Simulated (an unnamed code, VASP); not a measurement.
# One calculation of BaAs, two programs

File INCAR:

```
SYSTEM = BaAs
  PREC = Accurate
  ENCUT = 500
  EDIFF = 1E-6
  ISMEAR = 1
  SIGMA = 0.0317
  LREAL = .FALSE.
  LASPH = .TRUE.
  NELM = 120
  ALGO = Normal
  ISIF = 2
  LWAVE = .FALSE.
  LCHARG = .FALSE.
  GGA = PE
  IVDW = 13
  NBANDS = 14
  GGA_COMPAT = .FALSE.
```

Contents of KPOINTS:

```
Automatic mesh
0
G
  5 5 5
  0 0 0
```

Contents of POSCAR:

```
BaAs
1.0
    0.0000000000      3.4447270000      3.4447270000
    3.4447270000      0.0000000000      3.4447270000
    3.4447270000      3.4447270000      0.0000000000
Ba As
1 1
Direct
    0.0000000000      0.0000000000      0.0000000000
    0.2500000000      0.2500000000      0.2500000000
```

Input for the unnamed code:

```yaml
crystal:
  lattice:
    - [0.0, 3.444727, 3.444727]
    - [3.444727, 0.0, 3.444727]
    - [3.444727, 3.444727, 0.0]
  atoms:
    - { symbol: Ba, position: [0.0, 0.0, 0.0] }
    - { symbol: As, position: [0.25, 0.25, 0.25] }
  symmetry: { tolerance: 0.0003 }
kpoints:
  mp_grid: { grid: [5, 5, 5], shift: [0, 0, 0] }
magnetization:
  spin_polarized: false
scf:
  occupations: { method: methfessel_paxton, width: 0.0317 }
hamiltonian:
  pseudopotentials: { kind: paw }
  xc: pbe
  dispersion: d4
basis:
  ecutwfc: 420
output:
  forces: true
  stress: true
  eigenvalues: true
```

Alike in both runs: task single point; functional PBE; dispersion D4; k mesh 5 × 5 × 5; occupations methfessel-paxton of order 1, width 0.0317 eV; no spin polarisation.

|  | VASP | unnamed code |
| --- | --- | --- |
| version | VASP 6.6.1 | unnamed code |
| potentials or method | VASP PAW PBE potentials, release 64 (Ba_sv, As), cutoff 500 eV | PAW plane waves |
| valence electrons in the cell | 15 | 25 |

```tsv
	VASP	unnamed code	unnamed code less VASP
gap on the k mesh at the Fermi level (eV)	none	none	-
pressure (GPa)	4.7	4.1	-0.57
```

A gap of «none» marks a metal or a gap that the smearing closes. VASP's potentials hold 15 valence electrons a cell and the unnamed code's 25, so a difference there can come from the potentials and not from the codes.

Neither program's run includes spin-orbit coupling.
